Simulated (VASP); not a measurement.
Input of a VASP 6.6.1 run:

INCAR

```
  ALGO = Normal
  EDIFF = 1E-6
  ENCUT = 520
  GGA = PS
  ISIF = 2
  ISMEAR = 0
  LASPH = True
  LCHARG = False
  LREAL = False
  LWAVE = False
  NBANDS = 35
  NELM = 100
  PREC = Accurate
  SIGMA = 0.02
```

The input KPOINTS:

```
k-points
0
Gamma
  6 6 8
```

File POSCAR:

```
SnO2
1.0
    4.9830199151      0.0000000000      0.0000000000
    0.0000000000      4.9830199151      0.0000000000
    0.0000000000      0.0000000000      3.1275209543
Sn O
2 4
Direct
    0.5000000000      0.5000000000      0.5000000000
    0.0000000000      0.0000000000      0.0000000000
    0.1921562272      0.8078437728      0.5000000000
    0.8078437728      0.1921562272      0.5000000000
    0.3078437728      0.3078437728      0.0000000000
    0.6921562272      0.6921562272      0.0000000000
```

Potentials or basis: VASP PAW PBE potentials, release 64 (Sn_d, O).

Launch:

```sh
$ cat potpaw_PBE.64/Sn_d/POTCAR potpaw_PBE.64/O/POTCAR > POTCAR
$ mpirun -np 1 vasp_std > vasp.out
```

Task: Predict the largest force.

Result: 0.036 eV/Å.

Task: Predict the pressure.

Result: -6.5 GPa.

Task: Predict the band gap on the k mesh.

Result: 0.61 eV.

Forces on the atoms (eV/Å):
```
Sn   0.000  0.000  0.000
Sn   0.000  0.000  0.000
O    0.026 -0.026  0.000
O   -0.026  0.026  0.000
O   -0.026 -0.026  0.000
O    0.026  0.026  0.000
```

Caveat: the cell differs from its parent crystal (biaxial strain in the a-b plane: +4.5 %, then relaxed in part); the stress differs along the axes, from -10 to 1 GPa; semilocal functionals underestimate gaps, and a narrow one can read as zero; the PAW data sets were made with another functional, which shifts forces and pressure a little; spin-orbit coupling is left out, which moves the levels of the heavy elements.

The PBEsol single point behind this (6 atoms in its input) needed 64 s (wall time) on one MPI rank of AMD EPYC 9R45 (Zen 5). The host was shared with other jobs, which can slow a run.
